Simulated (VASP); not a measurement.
# NaTmI4 (P4/mmm) in VASP: a series of runs, part 2 of 3

VASP 6.6.1.

## 3. Single point, PBE

This run uses another cell than the first one, of 38.15 Å³/atom.

INCAR reads:

```
SYSTEM = NaTmI4
PREC = Accurate
ENCUT = 500
EDIFF = 1E-6
ISMEAR = 0
SIGMA = 0.1
LREAL = .False.
LASPH = .True.
NELM = 200
ALGO = Normal
ISIF = 2
LWAVE = .False.
LCHARG = .False.
GGA = PE
NBANDS = 31
GGA_COMPAT = .False.
LMAXMIX = 6
```

KPOINTS reads:

```
Automatic mesh
0
Gamma
  4 4 2
  0 0 0
```

POSCAR reads:

```
NaTmI4
1.0
    3.7490593995      0.0000000000      0.0000000000
    0.0000000000      3.7490593995      0.0000000000
    0.0000000000      0.0000000000     16.2866140209
Na Tm I
1 1 4
Direct
    0.0000000000      0.0000000000      0.5000000000
    0.0000000000      0.0000000000      0.0000000000
    0.5000000000      0.5000000000      0.3737524253
    0.5000000000      0.5000000000      0.8882493778
    0.5000000000      0.5000000000      0.1117506222
    0.5000000000      0.5000000000      0.6262475747
```

Potentials or basis: VASP PAW PBE potentials, release 64 (Na_pv, Tm_3, I), 4f in core.

On the command line:

```console
$ cat potpaw_PBE.64/Na_pv/POTCAR potpaw_PBE.64/Tm_3/POTCAR potpaw_PBE.64/I/POTCAR > POTCAR
$ mpirun -np 1 vasp_std > vasp.out
```

It took 63 s on 1 thread of Intel Xeon 6975P-C (Granite Rapids), shared host; peak memory 0.33 GiB.

It converged, with:

```
Free energy            : -17.1150 eV
Pressure               : 0.2 GPa
Largest force          : 0.037 eV/Å
Band gap on the k mesh : zero (bands 22 and 23 overlap by 0.29 eV)
```

Forces on the atoms (eV/Å):
```
Na   0.000  0.000  0.000
Tm   0.000  0.000  0.000
I    0.000  0.000 -0.006
I    0.000  0.000 -0.037
I    0.000  0.000  0.037
I    0.000  0.000  0.006
```

Stress tensor (GPa, compression positive):
```
0.14 0.00 0.00
0.00 0.14 0.00
0.00 0.00 0.38
```

Levels at points of the mesh, in eV from the Fermi level:
```csv
k point,band 19,band 20,band 21,band 22,band 23,band 24,band 25,band 26
"(0.00, 0.00, 0.00)",-0.92,-0.32,-0.32,-0.18,-0.18,0.86,1.99,2.99
"(0.50, 0.00, 0.00)",-1.74,-1.13,-0.36,0.11,0.26,1.98,2.39,3.01
"(0.50, 0.50, 0.00)",-2.64,-2.15,-1.65,-0.59,-0.03,2.75,2.95,2.95
"(0.00, 0.00, 0.50)",-0.92,-0.32,-0.32,-0.18,-0.18,0.86,2.13,2.99
"(0.50, 0.00, 0.50)",-1.74,-1.18,-0.36,0.11,0.26,1.98,2.38,3.01
"(0.50, 0.50, 0.50)",-2.64,-2.22,-1.51,-0.66,-0.03,2.75,2.94,2.94
```

Caveat: the k points lie up to 0.42 Å⁻¹ apart; spin-orbit coupling is left out, which moves the levels of the heavy elements; the 4f electrons are frozen in the core, so they carry no moment and show no levels; the run has no spin polarisation.

## 4. Relaxation of cell and atoms, PBE

INCAR reads:

```
  PREC = Accurate
  ENCUT = 500
  EDIFF = 1E-7
  ISMEAR = 0
  SIGMA = 0.1
  LREAL = False
  LASPH = True
  NELM = 200
  ALGO = Normal
  ISIF = 3
  LWAVE = False
  LCHARG = False
  GGA = PE
  IBRION = 2
  NSW = 90
  EDIFFG = -0.04
  GGA_COMPAT = False
  NELMIN = 4
  LMAXMIX = 6
```

KPOINTS reads:

```
regular mesh
0
Gamma
  4 4 2
```

POSCAR reads:

```
NaTmI4
1.0
    3.7824702500      0.0000000000      0.0000000000
    0.0000000000      3.7824702500      0.0000000000
    0.0000000000      0.0000000000     14.2535256600
Na Tm I
1 1 4
Direct
    0.0000000000      0.0000000000      0.5000000000
    0.0000000000      0.0000000000      0.0000000000
    0.5000000000      0.5000000000      0.3645260000
    0.5000000000      0.5000000000      0.8643389900
    0.5000000000      0.5000000000      0.1356610100
    0.5000000000      0.5000000000      0.6354740000
```

On the command line:

```console
$ cat potpaw_PBE.64/Na_pv/POTCAR potpaw_PBE.64/Tm_3/POTCAR potpaw_PBE.64/I/POTCAR > POTCAR
$ mpirun -np 1 vasp_std > vasp.out
```

Run time: 6.8 min. Hardware: 1 thread of Intel Xeon 6975P-C (Granite Rapids), shared host; peak memory 0.32 GiB.

It converged, with:

```
Free energy                           : -17.1130 eV
Relaxed volume                        : 38.35 Å³/atom
Relaxed cell                          : a = 3.751 Å, b = 3.751 Å, c = 16.355 Å, α = 90.00°, β = 90.00°, γ = 90.00°
Space group after relaxing (to 0.1 Å) : P4/mmm (No. 123)
Energy gained by relaxing             : 130.2 meV/atom
Ionic steps                           : 13
Pressure after relaxing               : 0.1 GPa
Largest force after relaxing          : 0.030 eV/Å
Band gap on the k mesh                : zero (bands 22 and 23 overlap by 0.30 eV)
```

Forces in eV/Å, atoms in the order of the input:
```
Na   0.000  0.000  0.000
Tm   0.000  0.000  0.000
I    0.000  0.000  0.030
I    0.000  0.000  0.021
I    0.000  0.000 -0.021
I    0.000  0.000 -0.030
```

Step by step:
```csv
step,energy change (eV),largest force (eV/Å),pressure (GPa),volume (Å³)
1,0.0000,1.4086,1.76,203.93
2,-0.4103,1.0901,0.02,214.99
3,-0.5586,0.9576,-1.02,225.87
4,-0.5722,0.9451,-1.22,229.01
5,-0.7146,0.4721,0.11,220.94
6,-0.7276,0.2390,0.74,217.82
7,-0.7576,0.0684,0.44,222.36
8,-0.7662,0.1010,0.20,226.67
9,-0.7780,0.0665,-0.18,230.97
10,-0.7781,0.0785,-0.20,231.29
11,-0.7806,0.0517,0.06,229.78
12,-0.7806,0.0545,0.03,229.94
13,-0.7813,0.0301,0.06,230.13
```

Final structure:
```yaml
crystal:
  lattice:
    - [3.75109, 0.00000, 0.00000]
    - [0.00000, 3.75109, 0.00000]
    - [0.00000, 0.00000, 16.35514]
  atoms:
    - { symbol: Na, position: [0.00000, 0.00000, 0.50000] }
    - { symbol: Tm, position: [0.00000, 0.00000, 0.00000] }
    - { symbol: I, position: [0.50000, 0.50000, 0.37320] }
    - { symbol: I, position: [0.50000, 0.50000, 0.88820] }
    - { symbol: I, position: [0.50000, 0.50000, 0.11180] }
    - { symbol: I, position: [0.50000, 0.50000, 0.62680] }
```

Levels at points of the mesh, in eV from the Fermi level:
```csv
k point,band 19,band 20,band 21,band 22,band 23,band 24,band 25,band 26
"(0.00, 0.00, 0.00)",-0.91,-0.31,-0.31,-0.18,-0.18,0.85,1.96,2.99
"(0.50, 0.00, 0.00)",-1.74,-1.15,-0.37,0.12,0.25,1.98,2.38,2.99
"(0.50, 0.50, 0.00)",-2.64,-2.17,-1.64,-0.61,-0.03,2.75,2.92,2.92
"(0.00, 0.00, 0.50)",-0.91,-0.31,-0.31,-0.18,-0.18,0.86,2.09,2.99
"(0.50, 0.00, 0.50)",-1.74,-1.20,-0.36,0.12,0.25,1.98,2.37,2.99
"(0.50, 0.50, 0.50)",-2.64,-2.23,-1.50,-0.69,-0.03,2.74,2.91,2.91
```

Caveat: the k points lie up to 0.42 Å⁻¹ apart in the final cell; spin-orbit coupling is left out, which moves the levels of the heavy elements; the 4f electrons are frozen in the core, so they carry no moment and show no levels; the run has no spin polarisation.

## 5. Single point, PBE

This run uses another cell than the first one, of 38.32 Å³/atom.

INCAR reads:

```
ALGO = Normal ; EDIFF = 1E-6
ENCUT = 500 ; GGA = PE
GGA_COMPAT = F ; ISIF = 2
ISMEAR = 0 ; LASPH = T
LCHARG = F ; LMAXMIX = 6
LREAL = F ; LWAVE = F
NBANDS = 31 ; NELM = 200
PREC = Accurate ; SIGMA = 0.1
```

KPOINTS reads:

```
k-points
0
Gamma
  10 10 4
```

POSCAR reads:

```
NaTmI4
1.0
    3.7489498378      0.0000000000      0.0000000000
    0.0000000000      3.7489498378      0.0000000000
    0.0000000000      0.0000000000     16.3578211715
Na Tm I
1 1 4
Direct
    0.0000000000      0.0000000000      0.5000000000
    0.0000000000      0.0000000000      0.0000000000
    0.5000000000      0.5000000000      0.3737087393
    0.5000000000      0.5000000000      0.8881328122
    0.5000000000      0.5000000000      0.1118671878
    0.5000000000      0.5000000000      0.6262912607
```

Potentials or basis: VASP PAW PBE potentials, release 64 (Na_pv, Tm_3, I), 4f in core.

On the command line:

```console
$ cat potpaw_PBE.64/Na_pv/POTCAR potpaw_PBE.64/Tm_3/POTCAR potpaw_PBE.64/I/POTCAR > POTCAR
$ mpirun -np 1 vasp_std > vasp.out
```

OUTCAR:

```text
EDIFF = 1E-6
   ENCUT = 500
   GGA = PE
   ISIF = 2
   ISMEAR = 0
   LASPH = T
   LREAL = F
   NELM = 200
   PREC = Accurate

 ion  position               nearest neighbor table
   1  0.000  0.000  0.500-
   2  0.000  0.000  0.000-   4 3.22   5 3.22   4 3.22   5 3.22   4 3.22   5 3.22   4 3.22   5 3.22

   3  0.500  0.500  0.374-
   4  0.500  0.500  0.888-   2 3.22   2 3.22   2 3.22   2 3.22
   5  0.500  0.500  0.112-   2 3.22   2 3.22   2 3.22   2 3.22
   6  0.500  0.500  0.626-
[... 1024 lines left out ...]
  -------------------------------------------------------------------------------------
  Total        0.1714533      0.1714533      0.1834640      0.0000000      0.0000000      0.0000000
  in kB        1.1948456      1.1948456      1.2785471      0.0000000      0.0000000      0.0000000
  external PRESSURE =       1.2227461 kB  Pullay stress =       0.0000000 kB

 VOLUME and BASIS-vectors are now :
 -----------------------------------------------------------------------------
  energy-cutoff  :      500.00
  volume of cell :      229.90
      direct lattice vectors                 reciprocal lattice vectors
     3.748949838  0.000000000  0.000000000     0.266741366  0.000000000  0.000000000
     0.000000000  3.748949838  0.000000000     0.000000000  0.266741366  0.000000000
     0.000000000  0.000000000 16.357821171     0.000000000  0.000000000  0.061132836

 POSITION                                       TOTAL-FORCE (eV/Angst)
 -----------------------------------------------------------------------------------
      0.00000      0.00000      8.17891        -0.000000     -0.000000      0.000000
      0.00000      0.00000      0.00000        -0.000000     -0.000000      0.000000
      1.87447      1.87447      6.11306        -0.000000      0.000000      0.000286
      1.87447      1.87447     14.52792        -0.000000      0.000000     -0.035073
      1.87447      1.87447      1.82990         0.000000     -0.000000      0.035073
      1.87447      1.87447     10.24476         0.000000      0.000000     -0.000286
 -----------------------------------------------------------------------------------
    total drift:                               -0.000000      0.000000     -0.000000

  FREE ENERGIE OF THE ION-ELECTRON SYSTEM (eV)
  ---------------------------------------------------
  free  energy   TOTEN  =       -17.0262011465 eV

  energy  without entropy=      -17.0021943240  energy(sigma->0) =      -17.01419774
```

stdout:

```text
POSCAR found type information on POSCAR NaTmI
 POSCAR found :  3 types and       6 ions
 scaLAPACK will be used
 LDA part: xc-table for (Slater+PW92), standard interpolation
 POSCAR, INCAR and KPOINTS ok, starting setup
 FFT: planning ... GRIDC
 FFT: planning ... GRID_SOFT
 FFT: planning ... GRID
 WAVECAR not read
 entering main loop
```

Wall time 3.9 min (1 thread of Intel Xeon 6975P-C (Granite Rapids), shared host); peak memory 0.55 GiB.

What came out:

```
Free energy            : -17.0262 eV
Pressure               : 0.1 GPa
Largest force          : 0.035 eV/Å
Band gap on the k mesh : zero (bands 22 and 23 overlap by 0.65 eV)
```

Forces on the atoms (eV/Å):
```
Na   0.000  0.000  0.000
Tm   0.000  0.000  0.000
I    0.000  0.000  0.000
I    0.000  0.000 -0.035
I    0.000  0.000  0.035
I    0.000  0.000  0.000
```

Caveat: spin-orbit coupling is left out, which moves the levels of the heavy elements; the 4f electrons are frozen in the core, so they carry no moment and show no levels; the run has no spin polarisation.

(Continued in part 3 of 3.)
